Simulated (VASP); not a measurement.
# BeH2 (P2) in VASP: further runs

The runs below take BeH2 through single point, relaxation of cell and atoms, with PBE, r2SCAN.

Program: VASP 6.6.1. These are calculated values, not measurements. Logs are shortened: lines on timing, memory, paths and dates and some standing lists are left out, and cuts for length are marked.

### Step 1. The cell of the first run

It takes space group P2 (No. 3, monoclinic). Conventional cell: a = 4.232 Å, b = 5.284 Å, c = 4.595 Å, α = 90.00°, β = 90.09°, γ = 90.00°. Within 1.9 Å of Be (site symmetry 1) lie 4 H at 1.40 to 1.44 Å. Be (site symmetry 2) has 4 H at 1.46 to 1.47 Å within 1.9 Å. Be (site symmetry 2) has 4 H at 1.45 to 1.46 Å within 1.9 Å. Within 1.9 Å of H (site symmetry 1) lie 2 Be at 1.44 to 1.46 Å. H (site symmetry 2) has 2 Be at 1.40 Å within 1.9 Å. Within 1.9 Å of H (site symmetry 2) lie 2 Be at 1.43 Å. Within 1.9 Å of H (site symmetry 1) lie 2 Be at 1.42 to 1.46 Å. Within 1.9 Å of H (site symmetry 1) lie 2 Be at 1.45 to 1.47 Å.

### Step 2. Single point, PBE

INCAR

```
PREC = Accurate ; ENCUT = 600
EDIFF = 1E-6 ; ISMEAR = 0
SIGMA = 0.02 ; LREAL = F
LASPH = T ; NELM = 120
ALGO = Normal ; ISIF = 2
LWAVE = F ; LCHARG = F
GGA = PE ; NBANDS = 20
GGA_COMPAT = F
```

KPOINTS

```
regular mesh
0
Gamma
  6 4 6
```

POSCAR

```
BeH2
1.0
    4.2317696784      0.0000000000     -0.0004100444
    0.0000000000      5.2835269540      0.0000000000
   -0.0068849687      0.0000000000      4.5954243417
Be H
4 8
Direct
    0.1444272958      0.1202274556      0.7573316551
    0.5000000000      0.8193557047      0.0000000000
    0.8555727042      0.1202274556      0.2426683449
    0.0000000000      0.5131158589      0.0000000000
    0.4401140496      0.9856752095      0.7531893644
    0.0000000000      0.0109638236      0.0000000000
    0.0000000000      0.0212218239      0.5000000000
    0.1623573650      0.3892925064      0.7588532443
    0.5598859504      0.9856752095      0.2468106356
    0.2565508465      0.6557606078      0.1298464632
    0.7434491535      0.6557606078      0.8701535368
    0.8376426350      0.3892925064      0.2411467557
```

Potentials or basis: VASP PAW PBE potentials, release 64 (Be, H).

Launch:

```
$ cat potpaw_PBE.64/Be/POTCAR potpaw_PBE.64/H/POTCAR > POTCAR
$ mpirun -np 1 vasp_std > vasp.out
```

OUTCAR:

```text
PREC = Accurate
   ENCUT = 600
   EDIFF = 1E-6
   ISMEAR = 0
   LREAL = F
   LASPH = T
   NELM = 120
   ISIF = 2
   GGA = PE

 ion  position               nearest neighbor table
   1  0.144  0.120  0.757-   6 1.40   8 1.42   7 1.43   5 1.44
   2  0.500  0.819  0.000-   5 1.46   9 1.46  10 1.47  11 1.47
   3  0.856  0.120  0.243-   6 1.40  12 1.42   7 1.43   9 1.44
   4  0.000  0.513  0.000-  10 1.45  11 1.45   8 1.46  12 1.46
   5  0.440  0.986  0.753-   1 1.44   2 1.46
   6  0.000  0.011  0.000-   1 1.40   3 1.40
   7  0.000  0.021  0.500-   1 1.43   3 1.43
   8  0.162  0.389  0.759-   1 1.42   4 1.46
   9  0.560  0.986  0.247-   3 1.44   2 1.46
  10  0.257  0.656  0.130-   4 1.45   2 1.47
  11  0.743  0.656  0.870-   4 1.45   2 1.47
  12  0.838  0.389  0.241-   3 1.42   4 1.46

  LATTYP: Found a simple monoclinic cell.
 ALAT       =     4.2317696983
 B/A-ratio  =     1.2485383966
 C/A-ratio  =     1.0859356314
 COS(beta)  =    -0.0015951175

  Lattice vectors:

 A1 = (   4.2317696784,   0.0000000000,  -0.0004100444)
 A2 = (   0.0000000000,   5.2835269540,   0.0000000000)
 A3 = (  -0.0068849687,   0.0000000000,   4.5954243417)

Analysis of symmetry for initial positions (statically):
=====================================================================
 Subroutine PRICEL returns:
 Original cell was already a primitive cell.

 Routine SETGRP: Setting up the symmetry group for a
 simple monoclinic supercell.

 Subroutine GETGRP returns: Found  2 space group operations
 (whereof  2 operations were pure point group operations)
 out of a pool of  4 trial point group operations.

The static configuration has the point symmetry C_2 .

Analysis of symmetry for dynamics (positions and initial velocities):
=====================================================================
 Subroutine PRICEL returns:
 Original cell was already a primitive cell.

 Routine SETGRP: Setting up the symmetry group for a
 simple monoclinic supercell.

 Subroutine GETGRP returns: Found  2 space group operations
 (whereof  2 operations were pure point group operations)
 out of a pool of  4 trial point group operations.

The dynamic configuration has the point symmetry C_2 .

 Subroutine INISYM returns: Found  2 space group operations
 (whereof  2 operations are pure point group operations),
 and found     1 'primitive' translations

----------------------------------------------------------------------------------------

                                     Primitive cell

  volume of cell :     102.7476

  direct lattice vectors                    reciprocal lattice vectors
     4.231769678  0.000000000 -0.000410044     0.236307791  0.000000000  0.000354042
     0.000000000  5.283526954  0.000000000     0.000000000  0.189267512  0.000000000
    -0.006884969  0.000000000  4.595424342     0.000021085  0.000000000  0.217607792

  length of vectors
     4.231769698  5.283526954  4.595429499     0.236308056  0.189267512  0.217607793

  position of ions in fractional coordinates (direct lattice)
     0.144427296  0.120227456  0.757331655
     0.500000000  0.819355705  0.000000000
     0.855572704  0.120227456  0.242668345
     0.000000000  0.513115859  0.000000000
     0.440114050  0.985675210  0.753189364
     0.000000000  0.010963824  0.000000000
     1.000000000  0.021221824  0.500000000
     0.162357365  0.389292506  0.758853244
     0.559885950  0.985675210  0.246810636
     0.256550846  0.655760608  0.129846463
     0.743449154  0.655760608  0.870153537
     0.837642635  0.389292506  0.241146756

  ion indices of the primitive-cell ions
   primitive index   ion index
                 1           1
                 2           2
                 3           3
                 4           4
                 5           5
                 6           6
                 7           7
                 8           8
                 9           9
                10          10
                11          11
                12          12

----------------------------------------------------------------------------------------

 KPOINTS: regular mesh

Automatic generation of k-mesh.
 Grid dimensions read from file:
 generate k-points for:    6    4    6

 Generating k-lattice:

  Cartesian coordinates                     Fractional coordinates (reciprocal lattice)
     0.039384632  0.000000000  0.000059007     0.166666667  0.000000000  0.000000000
     0.000000000  0.047316878  0.000000000     0.000000000  0.250000000  0.000000000
     0.000003514  0.000000000  0.036267965     0.000000000  0.000000000  0.166666667

  Length of vectors
     0.039384676  0.047316878  0.036267966

  Shift w.r.t. Gamma in fractional coordinates (k-lattice)
     0.000000000  0.000000000  0.000000000

 Subroutine IBZKPT returns following result:
 ===========================================

 Found     60 irreducible k-points:

 Following reciprocal coordinates:
            Coordinates               Weight
  0.000000  0.000000  0.000000      1.000000
  0.166667  0.000000  0.000000      2.000000
  0.333333  0.000000  0.000000      2.000000
  0.500000  0.000000  0.000000      1.000000
  0.000000  0.250000  0.000000      2.000000
  0.166667  0.250000  0.000000      4.000000
[... 16 lines left out ...]
 -0.333333  0.250000  0.166667      4.000000
 -0.166667  0.250000  0.166667      4.000000
 [... further k-points ...]
   k-points           NKPTS =     60   k-points in BZ     NKDIM =     60   number of bands    NBANDS=     20
   number of dos      NEDOS =    301   number of ions     NIONS =     12
   total plane-waves  NPLWV =  60480
   dimension x,y,z NGX =    36 NGY =   42 NGZ =   40
   dimension x,y,z NGXF=    72 NGYF=   84 NGZF=   80
   ions per type =               4   8
   NGX,Y,Z   is equivalent  to a cutoff of  14.14, 13.22, 14.47 a.u.
   NGXF,Y,Z  is equivalent  to a cutoff of  28.29, 26.43, 28.94 a.u.
 SYSTEM =  unknown system
   PREC   = accura    normal or accurate (medium, high low for compatibility)
   ISTART =      0    job   : 0-new  1-cont  2-samecut
   ICHARG =      2    charge: 1-file 2-atom 10-const
   ISPIN  =      1    spin polarized calculation?
   LNONCOLLINEAR =      F non collinear calculations
   LSORBIT =      F    spin-orbit coupling
   LASPH  =      T    aspherical Exc in radial PAW
   ENCUT  =  600.0 eV  44.10 Ry    6.64 a.u.   8.45 10.55  9.18*2*pi/ulx,y,z
   NELM   =    120;   NELMIN=  2; NELMDL= -5     # of ELM steps
   EDIFF  = 0.1E-05   stopping-criterion for ELM
   LREAL  =      F    real-space projection
   EDIFFG = 0.1E-04   stopping-criterion for IOM
   NSW    =      0    number of steps for IOM
   IBRION =     -1    ionic relax: 0-MD 1-quasi-New 2-CG
   NFREE  =      0    steps in history (QN), initial steepest desc. (CG)
   ISIF   =      2    stress and relaxation
   ISYM   =      2    0-nonsym 1-usesym 2-fastsym
   POTIM  = 0.5000    time-step for ionic-motion
   TEBEG  =    0.0;   TEEND  =   0.0 temperature during run
   PSTRESS=    0.0 pullay stress
   NELECT =      16.0000    total number of electrons
   NUPDOWN=      -1.0000    fix difference up-down
   EMIN   =  10.00;   EMAX   =-10.00  energy-range for DOS
   EFERMI =   0.00;   METHOD = LEGACY
   ISMEAR =     0;   SIGMA  =   0.02  broadening in eV -4-tet -1-fermi 0-gaus
   EFERMI_NEDOS =   21; number of points for ismear=-14 and -15
   IALGO  =     38    algorithm
   IMIX   =      4    mixing-type and parameters
     AMIX     =   0.40;   BMIX     =  1.00
     AMIX_MAG =   1.60;   BMIX_MAG =  1.00
  volume/ion in A,a.u.               =       8.56        57.78
  Fermi-wavevector in a.u.,A,eV,Ry     =   0.880760  1.664395 10.554562  0.775738
  Thomas-Fermi vector in A             =   2.001164
   LORBIT       =      0    0 simple, 1 ext, 2 COOP (PROOUT), +10 PAW based schemes
   GGA     = PE    functional components
   LHFCALC =     F    Hartree Fock is set to
   AEXX    =    0.0000 exact exchange contribution
   IVDW    =     0    specifies the selected vdW correction
   LEPSILON=     F    determine dielectric tensor
   LRPA    =     F    only Hartree local field effects (RPA)
 non-spin polarized calculation
 Gauss-broadening in eV      SIGMA  =   0.02
  energy-cutoff  :      600.00
  volume of cell :      102.75
 maximum number of plane-waves:      3450
 NGX is ok and might be reduce to    36
   NGX = 17   NGY = 21   NGZ = 19

 number of electron      16.0000001 magnetization

 Free energy of the ion-electron system (eV)
  ---------------------------------------------------
  ext. energy  EPLUGINS =         0.00000000
  ---------------------------------------------------
  free energy    TOTEN  =       -42.24699918 eV

  energy without entropy =      -42.24699918  energy(sigma->0) =      -42.24699918

 E-fermi :  -1.7939     XC(G=0):  -7.6370

 val. band max:       -1.9112270612   @ k =   0.5000   0.5000   0.0000
 cond. band min:       2.2789126676   @ k =   0.5000   0.0000   0.0000
 fundamental gap:      4.1901397288
 Fermi energy:        -1.7938615467

 k-point     1 :       0.0000    0.0000    0.0000
  band No.  band energies     occupation
      1      -9.0615      2.00000
      2      -5.6812      2.00000
      3      -4.8716      2.00000
      4      -4.4106      2.00000
      5      -3.8738      2.00000
      6      -3.4590      2.00000
[... 12 lines left out ...]
     19       8.5945      0.00000
     20      10.1948      0.00000

 k-point     2 :       0.1667    0.0000    0.0000
  band No.  band energies     occupation
      1      -8.8945      2.00000
      2      -5.6191      2.00000
      3      -5.1198      2.00000
      4      -4.3999      2.00000
      5      -3.9872      2.00000
      6      -3.6334      2.00000
[... 498 lines left out ...]
 k-point    24 :      -0.1667    0.2500    0.1667
  band No.  band energies     occupation
      1      -8.5733      2.00000
      2      -6.4874      2.00000
      3      -5.1345      2.00000
      4      -4.3893      2.00000
      5      -3.7507      2.00000
      6      -3.4750      2.00000
[... 12 lines left out ...]
     19       9.7170      0.00000
     20      10.2577      0.00000

 [... further k-points ...]

------------------------ aborting loop because EDIFF is reached ----------------------------------------

  FORCE on cell =-STRESS in cart. coord.  units (eV):
  Direction    XX          YY          ZZ          XY          YZ          ZX
  --------------------------------------------------------------------------------------
  -------------------------------------------------------------------------------------
  Total        0.0416004      0.0516455      0.0486170      0.0000000      0.0000000     -0.0182191
  in kB        0.6486893      0.8053255      0.7581006      0.0000000      0.0000000     -0.2840970
  external PRESSURE =       0.7373718 kB  Pullay stress =       0.0000000 kB

 VOLUME and BASIS-vectors are now :
 -----------------------------------------------------------------------------
  energy-cutoff  :      600.00
  volume of cell :      102.75
      direct lattice vectors                 reciprocal lattice vectors
     4.231769678  0.000000000 -0.000410044     0.236307791  0.000000000  0.000354042
     0.000000000  5.283526954  0.000000000     0.000000000  0.189267512  0.000000000
    -0.006884969  0.000000000  4.595424342     0.000021085  0.000000000  0.217607792

 POSITION                                       TOTAL-FORCE (eV/Angst)
 -----------------------------------------------------------------------------------
      0.60597      0.63523      3.48020        -0.001254      0.002625     -0.007878
      2.11588      4.32909     -0.00021        -0.000000      0.000615      0.000000
      3.61892      0.63523      1.11481         0.001254      0.002625      0.007878
      0.00000      2.71106      0.00000        -0.000000      0.008258      0.000000
      1.85728      5.20784      3.46104         0.008296     -0.001149     -0.006689
      0.00000      0.05793      0.00000        -0.000000     -0.010111      0.000000
     -0.00344      0.11213      2.29771        -0.000000     -0.004357      0.000000
      0.68183      2.05684      3.48719         0.002304      0.004591     -0.007341
      2.36761      5.20784      1.13397        -0.008296     -0.001149      0.006689
      1.08477      3.46473      0.59659        -0.000057     -0.003270      0.005440
      3.14011      3.46473      3.99842         0.000057     -0.003270     -0.005440
      3.54305      2.05684      1.10783        -0.002304      0.004591      0.007341
 -----------------------------------------------------------------------------------
    total drift:                                0.000000      0.000294     -0.000000

  FREE ENERGIE OF THE ION-ELECTRON SYSTEM (eV)
  ---------------------------------------------------
  free  energy   TOTEN  =       -42.2469991844 eV

  energy  without entropy=      -42.2469991844  energy(sigma->0) =      -42.24699918
```

Wall time 62 s (1 thread of Intel Xeon Platinum 8559C (Emerald Rapids), shared host); peak memory 0.29 GiB.

What came out:

```yaml
Free_energy: -42.2470 eV
Pressure: 0.1 GPa
Largest_force: 0.011 eV/Å
Band_gap_on_the_k_mesh: 4.19 eV (least direct gap 5.06 eV)
```

Forces on the atoms (eV/Å):
```
Be  -0.001  0.003 -0.008
Be   0.000  0.001  0.000
Be   0.001  0.003  0.008
Be   0.000  0.008  0.000
H    0.008 -0.001 -0.007
H    0.000 -0.010  0.000
H    0.000 -0.004  0.000
H    0.002  0.005 -0.007
H   -0.008 -0.001  0.007
H    0.000 -0.003  0.005
H    0.000 -0.003 -0.005
H   -0.002  0.005  0.007
```

Levels at points of the mesh, in eV from the valence-band top:
```tsv
k point	band 5	band 6	band 7	band 8	band 9	band 10	band 11	band 12
(0.00, 0.00, 0.00)	-1.96	-1.55	-1.19	-0.93	5.95	6.41	6.52	7.38
(0.50, 0.00, 0.00)	-2.22	-1.83	-1.53	-0.88	4.19	5.79	6.75	7.13
(0.00, 0.50, 0.00)	-1.68	-1.56	-1.21	-0.83	4.73	6.25	6.96	7.27
(0.50, 0.50, 0.00)	-1.90	-1.34	-1.31	0.00	5.06	5.87	6.67	6.85
(0.00, 0.00, 0.50)	-2.15	-1.36	-0.88	-0.86	4.76	5.79	6.79	7.81
(0.50, 0.00, 0.50)	-2.31	-2.09	-1.39	-1.37	5.03	5.68	5.82	5.85
(0.00, 0.50, 0.50)	-1.27	-1.22	-0.72	-0.55	5.16	6.46	6.68	7.25
(0.50, 0.50, 0.50)	-2.58	-2.41	-1.96	-0.35	5.11	6.67	7.97	8.01
```

A k mesh can miss the band edges.

### Step 3. Single point, r2SCAN

POSCAR is that of step 2.

INCAR.step1

```
SYSTEM = BeH2
PREC = Accurate
ENCUT = 660
ISMEAR = 0
SIGMA = 0.02
LREAL = .FALSE.
LASPH = .TRUE.
NELM = 120
NBANDS = 20
GGA = PE
ALGO = Normal
EDIFF = 1E-5
LWAVE = .TRUE.
LCHARG = .FALSE.
GGA_COMPAT = .FALSE.
```

INCAR.step2

```
SYSTEM = BeH2
PREC = Accurate
ENCUT = 660
EDIFF = 1E-6
ISMEAR = 0
SIGMA = 0.02
LREAL = .FALSE.
LASPH = .TRUE.
NELM = 120
ALGO = Normal
ISIF = 2
LWAVE = .FALSE.
LCHARG = .TRUE.
METAGGA = R2SCAN
LMIXTAU = .TRUE.
LELF = .TRUE.
LVHAR = .TRUE.
NBANDS = 20
ISTART = 1
GGA_COMPAT = .FALSE.
```

KPOINTS

```
Automatic mesh
0
G
  6 4 6
  0 0 0
```

Potentials or basis: VASP PAW PBE potentials, release 64 (Be, H).

Launch:

```
$ cat potpaw_PBE.64/Be/POTCAR potpaw_PBE.64/H/POTCAR > POTCAR
$ cp INCAR.step1 INCAR
$ mpirun -np 1 vasp_std > vasp.out
$ cp INCAR.step2 INCAR
$ mpirun -np 1 vasp_std > vasp.out
```

Run time: 4.5 min. Hardware: 1 thread of Intel Xeon Platinum 8559C (Emerald Rapids), shared host; peak memory 0.35 GiB.

Results (log left out):

| Item | Value |
| --- | --- |
| Free energy | -45.4883 eV |
| Pressure | -0.5 GPa |
| Largest force | 0.101 eV/Å |
| Band gap on the k mesh | 4.63 eV (least direct gap 5.51 eV) |

Forces in eV/Å, atoms in the order of the input:
```
Be   0.030 -0.041 -0.075
Be   0.000 -0.018  0.000
Be  -0.030 -0.041  0.075
Be   0.000  0.089  0.000
H   -0.032 -0.007  0.053
H    0.000  0.101  0.000
H    0.000  0.035  0.000
H   -0.015 -0.043  0.028
H    0.032 -0.007 -0.053
H   -0.010 -0.013 -0.022
H    0.010 -0.013  0.022
H    0.015 -0.043 -0.028
```

Stress tensor (GPa, compression positive):
```
-0.39  0.00  0.15
 0.00 -0.36  0.00
 0.15  0.00 -0.63
```

Levels at points of the mesh, in eV from the valence-band top:
| k point | band 4 | band 5 | band 6 | band 7 | band 8 | band 9 | band 10 | band 11 | band 12 | band 13 |
| --- | --- | --- | --- | --- | --- | --- | --- | --- | --- | --- |
| (0.00, 0.00, 0.00) | -2.61 | -2.04 | -1.61 | -1.22 | -0.96 | 6.54 | 6.88 | 7.13 | 8.03 | 8.14 |
| (0.50, 0.00, 0.00) | -2.38 | -2.31 | -1.92 | -1.60 | -0.89 | 4.63 | 6.32 | 7.28 | 7.73 | 8.10 |
| (0.00, 0.50, 0.00) | -2.16 | -1.74 | -1.61 | -1.24 | -0.86 | 5.27 | 6.71 | 7.44 | 7.90 | 8.17 |
| (0.50, 0.50, 0.00) | -3.40 | -1.98 | -1.40 | -1.36 | 0.00 | 5.53 | 6.43 | 7.25 | 7.41 | 8.29 |
| (0.00, 0.00, 0.50) | -2.59 | -2.25 | -1.40 | -0.92 | -0.88 | 5.21 | 6.27 | 7.42 | 8.36 | 8.46 |
| (0.50, 0.00, 0.50) | -3.00 | -2.39 | -2.19 | -1.43 | -1.40 | 5.50 | 6.06 | 6.32 | 6.33 | 10.16 |
| (0.00, 0.50, 0.50) | -2.97 | -1.32 | -1.27 | -0.73 | -0.58 | 5.66 | 7.02 | 7.22 | 7.83 | 8.36 |
| (0.50, 0.50, 0.50) | -3.91 | -2.66 | -2.46 | -2.04 | -0.37 | 5.53 | 7.18 | 8.45 | 8.68 | 9.06 |

Caveat: the PAW data sets were made with another functional, which shifts forces and pressure a little.

(Part 1 of 2 ends here.)
